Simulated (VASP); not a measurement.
Write the native input for VASP 6.6.1 that does the following.

| Quantity | Value |
| --- | --- |
| Task | single point |
| Functional | PBEsol |
| Potentials or basis | VASP PAW PBE potentials, release 64 (Cu, O) |
| Cutoff | 600 eV |
| k mesh | 7 × 7 × 4 |
| Occupations | gaussian, width 0.05 eV |
| Spin | collinear spin |
| Starting moments | [1.0, 1.0, 0.0, 0.0] μB |
| Hubbard terms | Cu d U = 2.0 eV |
| Dipole correction | no |
| Further INCAR settings | ALGO = Normal; EDIFF = 1e-06; NBANDS = 29 |

The structure of CuO lies in POSCAR:

```
CuO
1.0
    2.3446497600     -1.7133998200      0.0000000000
    2.3446497600      1.7133998200      0.0000000000
   -0.8605499100      0.0000000000      5.0594394800
Cu O
2 2
Direct
    0.0032000000      0.4968000000      0.0000000000
    0.4968000000      0.0032000000      0.5000000000
    0.5714000000      0.4056000000      0.2537000000
    0.4056000000      0.5714000000      0.7537000000
```

The input as run:

INCAR

```
SYSTEM = CuO
ALGO = Normal ; EDIFF = 1E-6
ENCUT = 600 ; GGA = PS
GGA_COMPAT = .FALSE. ; ISIF = 2
ISMEAR = 0 ; ISPIN = 2
LASPH = .TRUE. ; LCHARG = .FALSE.
LDAU = .TRUE. ; LDAUJ = 0 0
LDAUL = 2 -1 ; LDAUPRINT = 1
LDAUTYPE = 2 ; LDAUU = 2 0
LMAXMIX = 4 ; LORBIT = 11
LREAL = .FALSE. ; LWAVE = .FALSE.
MAGMOM = 1 1 0 0 ; NBANDS = 29
NELM = 200 ; PREC = Accurate
SIGMA = 0.05
```

KPOINTS

```
k-points
0
G
  7 7 4
  0 0 0
```

Potentials or basis: VASP PAW PBE potentials, release 64 (Cu, O).

Command:

```bash
$ cat potpaw_PBE.64/Cu/POTCAR potpaw_PBE.64/O/POTCAR > POTCAR
$ mpirun -np 1 vasp_std > vasp.out
```

Results of the run:

- Pressure: -3.3 GPa
- Largest force: 0.737 eV/Å
- Net moment: 0.88 μB per cell
- Site moments: Cu +0.28; O +0.13 μB
- Valence electrons inside the program's atomic spheres: Cu 9.95; O 4.93

Caveat: the cell stands under tension; a moment this small can come from the mesh or the smearing; the PAW data sets were made with another functional, which shifts forces and pressure a little.

Run time: 6.7 min on 1 thread of Oxide Virtual Turin-like Processor, on a shared host, peak memory 0.23 GiB.
